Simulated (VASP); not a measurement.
# CoO (F-43m) in VASP: notebook

The runs below take CoO through single point, with PBE.

Everything below comes from runs of VASP 6.6.1. Logs are shortened: lines on timing, memory, paths and dates and some standing lists are left out, and cuts for length are marked.

### Step 1. The cell of the first run

The structure is cubic, space group F-43m (No. 216). Conventional cell: a = 4.443 Å, b = 4.443 Å, c = 4.443 Å, α = 90.00°, β = 90.00°, γ = 90.00°. Co (site symmetry -43m) has 4 O at 1.92 Å within 2.6 Å. O (site symmetry -43m) has 4 Co at 1.92 Å within 2.6 Å.

### Step 2. Single point, PBE, collinear spin, ferromagnetic start

Input file INCAR:

```
SYSTEM = CoO
PREC     = Accurate       ! precision mode
ENCUT    = 600            ! plane-wave cutoff, eV
EDIFF    = 1E-6           ! SCF threshold, eV
ISMEAR   = -1             ! smearing method
SIGMA    = 0.015          ! smearing width, eV
LREAL    = .False.        ! projectors in reciprocal space
LASPH    = .True.         ! aspherical terms in the spheres
NELM     = 200            ! most SCF steps
ALGO     = Normal         ! electronic algorithm
ISIF     = 2              ! what is computed and relaxed
LWAVE    = .False.        ! write WAVECAR
LCHARG   = .True.         ! write CHGCAR
ISPIN    = 2              ! spin polarisation
MAGMOM   = 2.2 0.3        ! initial moments
LORBIT   = 11             ! projections on sites
LMAXMIX  = 4              ! l up to which the mixer works
GGA      = PE             ! functional
LELF     = .True.         ! ELF
LVHAR    = .True.       
NBANDS   = 18             ! bands
GGA_COMPAT= .False.
```

Input file KPOINTS:

```
regular mesh
0
Gamma
  7 7 7
  0 0 0
```

Input file POSCAR:

```
CoO
1.0
    0.0000000000      2.2213118600      2.2213118600
    2.2213118600      0.0000000000      2.2213118600
    2.2213118600      2.2213118600      0.0000000000
Co O
1 1
Direct
    0.0000000000      0.0000000000      0.0000000000
    0.2500000000      0.2500000000      0.2500000000
```

Potentials or basis: VASP PAW PBE potentials, release 64 (Co, O).

Launch:

```
$ cat potpaw_PBE.64/Co/POTCAR potpaw_PBE.64/O/POTCAR > POTCAR
$ mpirun -np 1 vasp_std > vasp.out
```

OUTCAR:

```text
SYSTEM = CoO
   PREC = Accurate
   ENCUT = 600
   EDIFF = 1E-6
   ISMEAR = -1
   LREAL = .False.
   LASPH = .True.
   NELM = 200
   ISIF = 2
   ISPIN = 2
   LORBIT = 11
   GGA = PE

 ion  position               nearest neighbor table
   1  0.000  0.000  0.000-   2 1.92   2 1.92   2 1.92   2 1.92
   2  0.250  0.250  0.250-   1 1.92   1 1.92   1 1.92   1 1.92

  LATTYP: Found a face centered cubic cell.
 ALAT       =     4.4426237200

  Lattice vectors:

 A1 = (   0.0000000000,   2.2213118600,   2.2213118600)
 A2 = (   2.2213118600,   0.0000000000,   2.2213118600)
 A3 = (   2.2213118600,   2.2213118600,   0.0000000000)

Analysis of symmetry for initial positions (statically):
=====================================================================
 Subroutine PRICEL returns:
 Original cell was already a primitive cell.

 Routine SETGRP: Setting up the symmetry group for a
 face centered cubic supercell.

 Subroutine GETGRP returns: Found 24 space group operations
 (whereof 24 operations were pure point group operations)
 out of a pool of 48 trial point group operations.

The static configuration has the point symmetry T_d .

Analysis of symmetry for dynamics (positions and initial velocities):
=====================================================================
 Subroutine PRICEL returns:
 Original cell was already a primitive cell.

 Routine SETGRP: Setting up the symmetry group for a
 face centered cubic supercell.

 Subroutine GETGRP returns: Found 24 space group operations
 (whereof 24 operations were pure point group operations)
 out of a pool of 48 trial point group operations.

The dynamic configuration has the point symmetry T_d .

Analysis of structural, dynamic, and magnetic symmetry:
=====================================================================
 Subroutine PRICEL returns:
 Original cell was already a primitive cell.

 Routine SETGRP: Setting up the symmetry group for a
 face centered cubic supercell.

 Subroutine GETGRP returns: Found 24 space group operations
 (whereof 24 operations were pure point group operations)
 out of a pool of 48 trial point group operations.

The overall configuration has the point symmetry T_d .

 Subroutine INISYM returns: Found 24 space group operations
 (whereof 24 operations are pure point group operations),
 and found     1 'primitive' translations

----------------------------------------------------------------------------------------

                                     Primitive cell

  volume of cell :      21.9209

  direct lattice vectors                    reciprocal lattice vectors
     0.000000000  2.221311860  2.221311860    -0.225092212  0.225092212  0.225092212
     2.221311860  0.000000000  2.221311860     0.225092212 -0.225092212  0.225092212
     2.221311860  2.221311860  0.000000000     0.225092212  0.225092212 -0.225092212

  length of vectors
     3.141409359  3.141409359  3.141409359     0.389871147  0.389871147  0.389871147

  position of ions in fractional coordinates (direct lattice)
     0.000000000  0.000000000  0.000000000
     0.250000000  0.250000000  0.250000000

  ion indices of the primitive-cell ions
   primitive index   ion index
                 1           1
                 2           2

----------------------------------------------------------------------------------------

 KPOINTS: regular mesh

Automatic generation of k-mesh.
 Grid dimensions read from file:
 generate k-points for:    7    7    7

 Generating k-lattice:

  Cartesian coordinates                     Fractional coordinates (reciprocal lattice)
    -0.032156030  0.032156030  0.032156030     0.142857143  0.000000000  0.000000000
     0.032156030 -0.032156030  0.032156030     0.000000000  0.142857143  0.000000000
     0.032156030  0.032156030 -0.032156030     0.000000000  0.000000000  0.142857143

  Length of vectors
     0.055695878  0.055695878  0.055695878

  Shift w.r.t. Gamma in fractional coordinates (k-lattice)
     0.000000000  0.000000000  0.000000000

 Subroutine IBZKPT returns following result:
 ===========================================

 Found     20 irreducible k-points:

 Following reciprocal coordinates:
            Coordinates               Weight
  0.000000  0.000000  0.000000      1.000000
  0.142857  0.000000  0.000000      8.000000
  0.285714  0.000000  0.000000      8.000000
  0.428571  0.000000  0.000000      8.000000
  0.142857  0.142857  0.000000      6.000000
  0.285714  0.142857  0.000000     24.000000
[... 12 lines left out ...]
 -0.428571  0.428571  0.142857     24.000000
 -0.285714  0.428571  0.142857     24.000000
   k-points           NKPTS =     20   k-points in BZ     NKDIM =     20   number of bands    NBANDS=     18
   number of dos      NEDOS =    301   number of ions     NIONS =      2
   total plane-waves  NPLWV =  21952
   dimension x,y,z NGX =    28 NGY =   28 NGZ =   28
   dimension x,y,z NGXF=    56 NGYF=   56 NGZF=   56
   ions per type =               1   1
   NGX,Y,Z   is equivalent  to a cutoff of  14.82, 14.82, 14.82 a.u.
   NGXF,Y,Z  is equivalent  to a cutoff of  29.64, 29.64, 29.64 a.u.
 SYSTEM =  CoO
   PREC   = accura    normal or accurate (medium, high low for compatibility)
   ISTART =      0    job   : 0-new  1-cont  2-samecut
   ICHARG =      2    charge: 1-file 2-atom 10-const
   ISPIN  =      2    spin polarized calculation?
   LNONCOLLINEAR =      F non collinear calculations
   LSORBIT =      F    spin-orbit coupling
   LASPH  =      T    aspherical Exc in radial PAW
   ENCUT  =  600.0 eV  44.10 Ry    6.64 a.u.   6.27  6.27  6.27*2*pi/ulx,y,z
   NELM   =    200;   NELMIN=  2; NELMDL= -5     # of ELM steps
   EDIFF  = 0.1E-05   stopping-criterion for ELM
   LREAL  =      F    real-space projection
   EDIFFG = 0.1E-04   stopping-criterion for IOM
   NSW    =      0    number of steps for IOM
   IBRION =     -1    ionic relax: 0-MD 1-quasi-New 2-CG
   NFREE  =      0    steps in history (QN), initial steepest desc. (CG)
   ISIF   =      2    stress and relaxation
   ISYM   =      2    0-nonsym 1-usesym 2-fastsym
   POTIM  = 0.5000    time-step for ionic-motion
   TEBEG  =    0.0;   TEEND  =   0.0 temperature during run
   PSTRESS=    0.0 pullay stress
   NELECT =      15.0000    total number of electrons
   NUPDOWN=      -1.0000    fix difference up-down
   EMIN   =  10.00;   EMAX   =-10.00  energy-range for DOS
   EFERMI =   0.00;   METHOD = LEGACY
   ISMEAR =    -1;   SIGMA  =   0.01  broadening in eV -4-tet -1-fermi 0-gaus
   EFERMI_NEDOS =   21; number of points for ismear=-14 and -15
   IALGO  =     38    algorithm
   IMIX   =      4    mixing-type and parameters
     AMIX     =   0.40;   BMIX     =  1.00
     AMIX_MAG =   1.60;   BMIX_MAG =  1.00
  volume/ion in A,a.u.               =      10.96        73.96
  Fermi-wavevector in a.u.,A,eV,Ry     =   1.442621  2.726159 28.315855  2.081157
  Thomas-Fermi vector in A             =   2.561121
   LORBIT       =     11    0 simple, 1 ext, 2 COOP (PROOUT), +10 PAW based schemes
   GGA     = PE    functional components
   LHFCALC =     F    Hartree Fock is set to
   AEXX    =    0.0000 exact exchange contribution
   IVDW    =     0    specifies the selected vdW correction
   LEPSILON=     F    determine dielectric tensor
   LRPA    =     F    only Hartree local field effects (RPA)
 spin polarized calculation
  energy-cutoff  :      600.00
  volume of cell :       21.92
 maximum number of plane-waves:       748
 NGX is ok and might be reduce to    28

 number of electron      14.9999998 magnetization       2.3506903

 Free energy of the ion-electron system (eV)
  ---------------------------------------------------
  ext. energy  EPLUGINS =         0.00000000
  ---------------------------------------------------
  free energy    TOTEN  =       -13.35511640 eV

  energy without entropy =      -13.35286465  energy(sigma->0) =      -13.35399053

 E-fermi :   6.4631     XC(G=0): -11.4547

 val. band max:        6.4595812141   @ k =  -0.4286   0.2857   0.1429
 cond. band min:       6.4898169011   @ k =   0.1429   0.1429   0.0000
 fundamental gap:      0.0302356870
 Fermi energy:         6.4630766260

 spin component 1

 k-point     1 :       0.0000    0.0000    0.0000
  band No.  band energies     occupation
      1     -13.8680      1.00000
      2       0.1406      1.00000
      3       0.1406      1.00000
      4       0.1406      1.00000
      5       4.4488      1.00000
      6       4.4489      1.00000
[... 10 lines left out ...]
     17      27.2660      0.00000
     18      29.7864      0.00000
[... 379 lines left out ...]
 k-point    20 :      -0.2857    0.4286    0.1429
  band No.  band energies     occupation
      1     -13.0053      1.00000
      2      -0.2705      1.00000
      3       0.3749      1.00000
      4       0.9757      1.00000
      5       3.3814      1.00000
      6       4.1344      1.00000
[... 10 lines left out ...]
     17      32.3584      0.00000
     18      35.5096      0.00000
 Fermi energy:         6.4630766260

 spin component 2

 k-point     1 :       0.0000    0.0000    0.0000
  band No.  band energies     occupation
      1     -13.4735      1.00000
      2       1.1467      1.00000
      3       1.1467      1.00000
      4       1.1468      1.00000
      5       5.8258      1.00000
      6       5.8260      1.00000
[... 10 lines left out ...]
     17      27.7170      0.00000
     18      30.1192      0.00000
[... 379 lines left out ...]
 k-point    20 :      -0.2857    0.4286    0.1429
  band No.  band energies     occupation
      1     -12.5733      1.00000
      2       0.2363      1.00000
      3       0.8190      1.00000
      4       1.5777      1.00000
      5       5.4719      1.00000
      6       5.9922      1.00000
[... 10 lines left out ...]
     17      32.6163      0.00000
     18      36.0133      0.00000

------------------------ aborting loop because EDIFF is reached ----------------------------------------

  FORCE on cell =-STRESS in cart. coord.  units (eV):
  Direction    XX          YY          ZZ          XY          YZ          ZX
  --------------------------------------------------------------------------------------
  -------------------------------------------------------------------------------------
  Total        0.2633943      0.2633943      0.2633943     -0.0000000      0.0000000      0.0000000
  in kB       19.2512252     19.2512252     19.2512252     -0.0000000      0.0000000      0.0000000
  external PRESSURE =      19.2512252 kB  Pullay stress =       0.0000000 kB

 VOLUME and BASIS-vectors are now :
 -----------------------------------------------------------------------------
  energy-cutoff  :      600.00
  volume of cell :       21.92
      direct lattice vectors                 reciprocal lattice vectors
     0.000000000  2.221311860  2.221311860    -0.225092212  0.225092212  0.225092212
     2.221311860  0.000000000  2.221311860     0.225092212 -0.225092212  0.225092212
     2.221311860  2.221311860  0.000000000     0.225092212  0.225092212 -0.225092212

 POSITION                                       TOTAL-FORCE (eV/Angst)
 -----------------------------------------------------------------------------------
      0.00000      0.00000      0.00000        -0.000000     -0.000000     -0.000000
      1.11066      1.11066      1.11066         0.000000      0.000000      0.000000
 -----------------------------------------------------------------------------------
    total drift:                               -0.000000     -0.000000     -0.000000

  FREE ENERGIE OF THE ION-ELECTRON SYSTEM (eV)
  ---------------------------------------------------
  free  energy   TOTEN  =       -13.3551164025 eV

  energy  without entropy=      -13.3528646490  energy(sigma->0) =      -13.35399053

 total charge

# of ion       s       p       d       tot
------------------------------------------
    1        0.358   0.481   7.257   8.096
    2        1.551   3.446   0.000   4.996
--------------------------------------------------
tot          1.908   3.927   7.257  13.092

 magnetization (x)

# of ion       s       p       d       tot
------------------------------------------
    1        0.013   0.046   2.005   2.064
    2        0.019   0.202   0.000   0.221
--------------------------------------------------
tot          0.032   0.248   2.005   2.285
```

Wall time 27 s (1 thread of AMD EPYC 7R13 (Zen 3), shared host); peak memory 0.15 GiB.

Results:

- Free energy: -13.3551 eV
- Pressure: 1.9 GPa
- Net moment: 2.35 μB per cell
- Site moments: Co +2.06; O +0.22 μB
- Valence electrons inside the program's atomic spheres: Co 8.10; O 5.00

Caveat: a cell with one magnetic atom can't hold antiferromagnetic order, which such compounds often take; semilocal functionals often make such compounds metallic where correlation or magnetic order opens a gap, which also shifts bond lengths.

### Step 3. Single point, PBE, collinear spin, ferromagnetic start

Input file INCAR:

```
PREC = Accurate
ENCUT = 600
EDIFF = 1E-6
ISMEAR = -1
SIGMA = 0.05
LREAL = F
LASPH = T
NELM = 200
ALGO = Normal
ISIF = 2
LWAVE = F
LCHARG = F
ISPIN = 2
MAGMOM = 2.2 0.3
LORBIT = 11
LMAXMIX = 4
GGA = PE
NBANDS = 18
GGA_COMPAT = F
```

Input file KPOINTS:

```
regular mesh
0
Gamma
  7 7 7
```

POSCAR is that of step 2.

Potentials or basis: VASP PAW PBE potentials, release 64 (Co, O).

Launch:

```
$ cat potpaw_PBE.64/Co/POTCAR potpaw_PBE.64/O/POTCAR > POTCAR
$ mpirun -np 1 vasp_std > vasp.out
```

Run time: 25 s. Hardware: 1 thread of AMD EPYC 7R13 (Zen 3), shared host; peak memory 0.15 GiB.

It converged, with:

```yaml
Free_energy: -13.3662 eV
Pressure: 3.9 GPa
Net_moment: 2.53 μB per cell
Site_moments: Co +2.20; O +0.26 μB
Valence_electrons_inside_the_program's_atomic_spheres: Co 8.09; O 5.00
```

Levels at points of the mesh, in eV from the Fermi level:
Spin up:
```
           k point  band 6  band 7  band 8  band 9  band 10  band 11  band 12  band 13
(0.00, 0.00, 0.00)   -2.12    0.30    0.50    0.50     0.50    14.59    14.59    14.59
```
Spin down:
| k point | band 4 | band 5 | band 6 | band 7 | band 8 | band 9 |
| --- | --- | --- | --- | --- | --- | --- |
| (0.00, 0.00, 0.00) | -5.26 | -0.59 | -0.59 | 0.74 | 2.68 | 2.68 |

Caveat: the cell stands under pressure; a cell with one magnetic atom can't hold antiferromagnetic order, which such compounds often take; semilocal functionals often make such compounds metallic where correlation or magnetic order opens a gap, which also shifts bond lengths. With open d or f shells a metallic result of PBE can be an artefact of self-interaction; +U or a hybrid may open a gap.
